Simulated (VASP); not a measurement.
Set up this calculation in VASP 6.6.1, as the native input.

```
Task                   : single point
Functional             : PBEsol
Potentials or basis    : VASP PAW PBE potentials, release 64 (Mg, O)
Cutoff                 : 600 eV
k mesh                 : 10 × 10 × 10
Occupations            : gaussian, width 0.01 eV
Spin                   : no spin polarisation
Dipole correction      : no
Further INCAR settings : ALGO = Normal; EDIFF = 1e-06; NBANDS = 11
```

The structure of MgO lies in POSCAR:

```
MgO
1.0
    0.0000000000      2.1071526842      2.1071526842
    2.1071526842      0.0000000000      2.1071526842
    2.1071526842      2.1071526842      0.0000000000
Mg O
1 1
Direct
    0.0000000000      0.0000000000      0.0000000000
    0.5000000000      0.5000000000      0.5000000000
```

The input as run:

INCAR

```
SYSTEM = MgO
PREC = Accurate ; ENCUT = 600
EDIFF = 1E-6 ; ISMEAR = 0
SIGMA = 0.01 ; LREAL = .FALSE.
LASPH = .TRUE. ; NELM = 120
ALGO = Normal ; ISIF = 2
LWAVE = .FALSE. ; LCHARG = .TRUE.
GGA = PS ; LELF = .TRUE.
LVHAR = .TRUE. ; NBANDS = 11
GGA_COMPAT = .FALSE.
```

KPOINTS

```
Automatic mesh
0
G
  10 10 10
  0 0 0
```

Potentials or basis: VASP PAW PBE potentials, release 64 (Mg, O).

Command:

```bash
$ cat potpaw_PBE.64/Mg/POTCAR potpaw_PBE.64/O/POTCAR > POTCAR
$ mpirun -np 1 vasp_std > vasp.out
```

Results of the run:

* Pressure: -0.7 GPa
* Band gap on the k mesh: 4.62 eV

Caveat: the PAW data sets were made with another functional, which shifts forces and pressure a little.

Wall time 12 s on 1 thread of Intel Xeon 8481C (shared host), peak memory 0.14 GiB.
